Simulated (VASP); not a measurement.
# MgO (Periclase) (Fm-3m) in VASP: a series of runs, part 2 of 2

VASP 6.6.1. The steps go on from the part before.

### Step 3. Single point, r2SCAN

POSCAR reads:

```
MgO
1.0
    0.0000000000      2.1021680256      2.1021680256
    2.1021680256      0.0000000000      2.1021680256
    2.1021680256      2.1021680256      0.0000000000
Mg O
1 1
Direct
    0.0000000000      0.0000000000      0.0000000000
    0.5000000000      0.5000000000      0.5000000000
```

INCAR.step1 reads:

```
  PREC = Accurate
  ENCUT = 660
  ISMEAR = 0
  SIGMA = 0.01
  LREAL = F
  LASPH = T
  NELM = 120
  NBANDS = 11
  GGA = PE
  ALGO = Normal
  EDIFF = 1E-5
  LWAVE = T
  LCHARG = F
  GGA_COMPAT = F
```

INCAR.step2 reads:

```
  PREC = Accurate
  ENCUT = 660
  EDIFF = 1E-6
  ISMEAR = 0
  SIGMA = 0.01
  LREAL = F
  LASPH = T
  NELM = 120
  ALGO = Normal
  ISIF = 2
  LWAVE = F
  LCHARG = T
  METAGGA = R2SCAN
  LMIXTAU = T
  LELF = T
  LVHAR = T
  NBANDS = 11
  ISTART = 1
  GGA_COMPAT = F
```

KPOINTS reads:

```
regular mesh
0
Gamma
  4 4 4
```

Potentials or basis: VASP PAW PBE potentials, release 64 (Mg, O).

On the command line:

```sh
> cat potpaw_PBE.64/Mg/POTCAR potpaw_PBE.64/O/POTCAR > POTCAR
> cp INCAR.step1 INCAR
> mpirun -np 1 vasp_std > vasp.out
> cp INCAR.step2 INCAR
> mpirun -np 1 vasp_std > vasp.out
```

OUTCAR:

```text
PREC = Accurate
   ENCUT = 660
   EDIFF = 1E-6
   ISMEAR = 0
   LREAL = F
   LASPH = T
   NELM = 120
   ISIF = 2
   METAGGA = R2SCAN
   ISTART = 1

 ion  position               nearest neighbor table
   1  0.000  0.000  0.000-   2 2.10   2 2.10   2 2.10   2 2.10   2 2.10   2 2.10
   2  0.500  0.500  0.500-   1 2.10   1 2.10   1 2.10   1 2.10   1 2.10   1 2.10

  LATTYP: Found a face centered cubic cell.
 ALAT       =     4.2043360512

  Lattice vectors:

 A1 = (   0.0000000000,   2.1021680256,   2.1021680256)
 A2 = (   2.1021680256,   0.0000000000,   2.1021680256)
 A3 = (   2.1021680256,   2.1021680256,   0.0000000000)

Analysis of symmetry for initial positions (statically):
=====================================================================
 Subroutine PRICEL returns:
 Original cell was already a primitive cell.

 Routine SETGRP: Setting up the symmetry group for a
 face centered cubic supercell.

 Subroutine GETGRP returns: Found 48 space group operations
 (whereof 48 operations were pure point group operations)
 out of a pool of 48 trial point group operations.

The static configuration has the point symmetry O_h .

Analysis of symmetry for dynamics (positions and initial velocities):
=====================================================================
 Subroutine PRICEL returns:
 Original cell was already a primitive cell.

 Routine SETGRP: Setting up the symmetry group for a
 face centered cubic supercell.

 Subroutine GETGRP returns: Found 48 space group operations
 (whereof 48 operations were pure point group operations)
 out of a pool of 48 trial point group operations.

The dynamic configuration has the point symmetry O_h .

 Subroutine INISYM returns: Found 48 space group operations
 (whereof 48 operations are pure point group operations),
 and found     1 'primitive' translations

----------------------------------------------------------------------------------------

                                     Primitive cell

  volume of cell :      18.5794

  direct lattice vectors                    reciprocal lattice vectors
     0.000000000  2.102168026  2.102168026    -0.237849684  0.237849684  0.237849684
     2.102168026  0.000000000  2.102168026     0.237849684 -0.237849684  0.237849684
     2.102168026  2.102168026  0.000000000     0.237849684  0.237849684 -0.237849684

  length of vectors
     2.972914532  2.972914532  2.972914532     0.411967737  0.411967737  0.411967737

  position of ions in fractional coordinates (direct lattice)
     0.000000000  0.000000000  0.000000000
     0.500000000  0.500000000  0.500000000

  ion indices of the primitive-cell ions
   primitive index   ion index
                 1           1
                 2           2

----------------------------------------------------------------------------------------

 KPOINTS: regular mesh

Automatic generation of k-mesh.
 Grid dimensions read from file:
 generate k-points for:    4    4    4

 Generating k-lattice:

  Cartesian coordinates                     Fractional coordinates (reciprocal lattice)
    -0.059462421  0.059462421  0.059462421     0.250000000  0.000000000  0.000000000
     0.059462421 -0.059462421  0.059462421     0.000000000  0.250000000  0.000000000
     0.059462421  0.059462421 -0.059462421     0.000000000  0.000000000  0.250000000

  Length of vectors
     0.102991934  0.102991934  0.102991934

  Shift w.r.t. Gamma in fractional coordinates (k-lattice)
     0.000000000  0.000000000  0.000000000

 Subroutine IBZKPT returns following result:
 ===========================================

 Found      8 irreducible k-points:

 Following reciprocal coordinates:
            Coordinates               Weight
  0.000000  0.000000  0.000000      1.000000
  0.250000  0.000000  0.000000      8.000000
  0.500000  0.000000  0.000000      4.000000
  0.250000  0.250000  0.000000      6.000000
  0.500000  0.250000  0.000000     24.000000
 -0.250000  0.250000  0.000000     12.000000
  0.500000  0.500000  0.000000      3.000000
 -0.250000  0.500000  0.250000      6.000000
   k-points           NKPTS =      8   k-points in BZ     NKDIM =      8   number of bands    NBANDS=     11
   number of dos      NEDOS =    301   number of ions     NIONS =      2
   total plane-waves  NPLWV =  21952
   dimension x,y,z NGX =    28 NGY =   28 NGZ =   28
   dimension x,y,z NGXF=    56 NGYF=   56 NGZF=   56
   ions per type =               1   1
   NGX,Y,Z   is equivalent  to a cutoff of  15.66, 15.66, 15.66 a.u.
   NGXF,Y,Z  is equivalent  to a cutoff of  31.32, 31.32, 31.32 a.u.
 SYSTEM =  unknown system
   PREC   = accura    normal or accurate (medium, high low for compatibility)
   ISTART =      1    job   : 0-new  1-cont  2-samecut
   ICHARG =      0    charge: 1-file 2-atom 10-const
   ISPIN  =      1    spin polarized calculation?
   LNONCOLLINEAR =      F non collinear calculations
   LSORBIT =      F    spin-orbit coupling
   LASPH  =      T    aspherical Exc in radial PAW
   ENCUT  =  660.0 eV  48.51 Ry    6.96 a.u.   6.23  6.23  6.23*2*pi/ulx,y,z
   NELM   =    120;   NELMIN=  2; NELMDL=  0     # of ELM steps
   EDIFF  = 0.1E-05   stopping-criterion for ELM
   LREAL  =      F    real-space projection
   EDIFFG = 0.1E-04   stopping-criterion for IOM
   NSW    =      0    number of steps for IOM
   IBRION =     -1    ionic relax: 0-MD 1-quasi-New 2-CG
   NFREE  =      0    steps in history (QN), initial steepest desc. (CG)
   ISIF   =      2    stress and relaxation
   ISYM   =      2    0-nonsym 1-usesym 2-fastsym
   POTIM  = 0.5000    time-step for ionic-motion
   TEBEG  =    0.0;   TEEND  =   0.0 temperature during run
   PSTRESS=    0.0 pullay stress
   NELECT =       8.0000    total number of electrons
   NUPDOWN=      -1.0000    fix difference up-down
   EMIN   =  10.00;   EMAX   =-10.00  energy-range for DOS
   EFERMI =   0.00;   METHOD = LEGACY
   ISMEAR =     0;   SIGMA  =   0.01  broadening in eV -4-tet -1-fermi 0-gaus
   EFERMI_NEDOS =   21; number of points for ismear=-14 and -15
   IALGO  =     38    algorithm
   IMIX   =      4    mixing-type and parameters
     AMIX     =   0.40;   BMIX     =  1.00
     AMIX_MAG =   1.60;   BMIX_MAG =  1.00
  volume/ion in A,a.u.               =       9.29        62.69
  Fermi-wavevector in a.u.,A,eV,Ry     =   1.236215  2.336108 20.792804  1.528228
  Thomas-Fermi vector in A             =   2.370833
   LORBIT       =      0    0 simple, 1 ext, 2 COOP (PROOUT), +10 PAW based schemes
   METAGGA = R2SCAN    functional components
   LHFCALC =     F    Hartree Fock is set to
   AEXX    =    0.0000 exact exchange contribution
   IVDW    =     0    specifies the selected vdW correction
   LEPSILON=     F    determine dielectric tensor
   LRPA    =     F    only Hartree local field effects (RPA)
 non-spin polarized calculation
 Gauss-broadening in eV      SIGMA  =   0.01
  energy-cutoff  :      660.00
  volume of cell :       18.58
 maximum number of plane-waves:       725
 NGX is ok and might be reduce to    28
   NGX = 13   NGY = 13   NGZ = 13

 number of electron       7.9999999 magnetization

 Free energy of the ion-electron system (eV)
  ---------------------------------------------------
  ext. energy  EPLUGINS =         0.00000000
  ---------------------------------------------------
  free energy    TOTEN  =       -16.15682662 eV

  energy without entropy =      -16.15682662  energy(sigma->0) =      -16.15682662

 E-fermi :   2.8926     XC(G=0): -11.6180

 val. band max:        2.8252980724   @ k =   0.0000   0.0000   0.0000
 cond. band min:       8.4834851319   @ k =   0.0000   0.0000   0.0000
 fundamental gap:      5.6581870596
 Fermi energy:         2.8925807368

 k-point     1 :       0.0000    0.0000    0.0000
  band No.  band energies     occupation
      1     -15.4019      2.00000
      2       2.8253      2.00000
      3       2.8253      2.00000
      4       2.8253      2.00000
      5       8.4835      0.00000
      6      19.6867      0.00000
      7      19.6867      0.00000
      8      19.6867      0.00000
      9      23.8498      0.00000
     10      25.6214      0.00000
     11      25.6214      0.00000
[... 85 lines left out ...]
 k-point     8 :      -0.2500    0.5000    0.2500
  band No.  band energies     occupation
      1     -13.8364      2.00000
      2      -0.1593      2.00000
      3      -0.1593      2.00000
      4       1.0382      2.00000
      5      15.5582      0.00000
      6      15.5582      0.00000
      7      16.2383      0.00000
      8      19.5460      0.00000
      9      26.2268      0.00000
     10      26.2268      0.00000
     11      30.6330      0.00000

------------------------ aborting loop because EDIFF is reached ----------------------------------------

  FORCE on cell =-STRESS in cart. coord.  units (eV):
  Direction    XX          YY          ZZ          XY          YZ          ZX
  --------------------------------------------------------------------------------------
  -------------------------------------------------------------------------------------
  Total       -0.1616071     -0.1616071     -0.1616071      0.0000000     -0.0000000     -0.0000000
  in kB      -13.9360188    -13.9360188    -13.9360188      0.0000000     -0.0000000     -0.0000000
  external PRESSURE =     -13.9360188 kB  Pullay stress =       0.0000000 kB

 VOLUME and BASIS-vectors are now :
 -----------------------------------------------------------------------------
  energy-cutoff  :      660.00
  volume of cell :       18.58
      direct lattice vectors                 reciprocal lattice vectors
     0.000000000  2.102168026  2.102168026    -0.237849684  0.237849684  0.237849684
     2.102168026  0.000000000  2.102168026     0.237849684 -0.237849684  0.237849684
     2.102168026  2.102168026  0.000000000     0.237849684  0.237849684 -0.237849684

 POSITION                                       TOTAL-FORCE (eV/Angst)
 -----------------------------------------------------------------------------------
      0.00000      0.00000      0.00000         0.000000     -0.000000      0.000000
      2.10217      2.10217      2.10217        -0.000000      0.000000     -0.000000
 -----------------------------------------------------------------------------------
    total drift:                                0.000000      0.000000      0.000000

  FREE ENERGIE OF THE ION-ELECTRON SYSTEM (eV)
  ---------------------------------------------------
  free  energy   TOTEN  =       -16.1568266222 eV

  energy  without entropy=      -16.1568266222  energy(sigma->0) =      -16.15682662
```

Wall time 66 s (1 thread of Intel Xeon 8259CL, shared host); peak memory 0.16 GiB.

What came out:

- Free energy: -16.1568 eV
- Pressure: -1.4 GPa
- Band gap on the k mesh: 5.66 eV, direct

Caveat: the k points lie up to 0.65 Å⁻¹ apart; the PAW data sets were made with another functional, which shifts forces and pressure a little.

### Step 4. Single point, r2SCAN

POSCAR is that of step 3.

INCAR.step1 reads:

```
ALGO = Normal
EDIFF = 1E-5
ENCUT = 660
GGA = PE
GGA_COMPAT = False
ISMEAR = 0
LASPH = True
LCHARG = False
LREAL = False
LWAVE = True
NBANDS = 11
NELM = 120
PREC = Accurate
SIGMA = 0.01
```

INCAR.step2 reads:

```
ALGO = Normal
EDIFF = 1E-6
ENCUT = 660
GGA_COMPAT = False
ISIF = 2
ISMEAR = 0
ISTART = 1
LASPH = True
LCHARG = True
LELF = True
LMIXTAU = True
LREAL = False
LVHAR = True
LWAVE = False
METAGGA = R2SCAN
NBANDS = 11
NELM = 120
PREC = Accurate
SIGMA = 0.01
```

KPOINTS reads:

```
k-points
0
Gamma
  6 6 6
```

On the command line:

```sh
> cat potpaw_PBE.64/Mg/POTCAR potpaw_PBE.64/O/POTCAR > POTCAR
> cp INCAR.step1 INCAR
> mpirun -np 1 vasp_std > vasp.out
> cp INCAR.step2 INCAR
> mpirun -np 1 vasp_std > vasp.out
```

Wall time 1.7 min (1 thread of Intel Xeon 8259CL, shared host); peak memory 0.16 GiB.

It converged, with:

* Free energy: -16.1672 eV
* Pressure: -1.4 GPa
* Band gap on the k mesh: 5.66 eV, direct

Levels at points of the mesh, in eV from the valence-band top:
| k point | band 1 | band 2 | band 3 | band 4 | band 5 | band 6 | band 7 | band 8 | band 9 |
| --- | --- | --- | --- | --- | --- | --- | --- | --- | --- |
| (0.00, 0.00, 0.00) | -18.23 | 0.00 | 0.00 | 0.00 | 5.66 | 16.87 | 16.87 | 16.87 | 21.03 |
| (0.50, 0.00, 0.00) | -16.97 | -4.63 | -0.68 | -0.68 | 8.84 | 13.87 | 17.48 | 17.48 | 22.46 |
| (0.50, 0.50, 0.00) | -16.71 | -4.12 | -1.38 | -1.38 | 10.05 | 11.13 | 14.35 | 20.46 | 20.46 |

Caveat: the k points lie up to 0.43 Å⁻¹ apart; the PAW data sets were made with another functional, which shifts forces and pressure a little.

### Step 5. Overview

```csv
level,k mesh,cutoff (eV),gap on the mesh (eV),pressure (GPa)
PBE,6 × 6 × 6,600,4.78,4.6
r2SCAN,4 × 4 × 4,660,5.66,-1.4
r2SCAN,6 × 6 × 6,660,5.66,-1.4
```

Alike in all rows: task single point; potentials or basis VASP PAW PBE potentials, release 64 (Mg, O); no spin polarisation; cell as given; smearing gaussian 0.01 eV.

Caveats: all runs use coarse meshes; the PAW data sets were made with another functional, which shifts forces and pressure a little (some runs).

Total energies depend on the potentials used, so only differences within one code and one set of settings carry meaning.
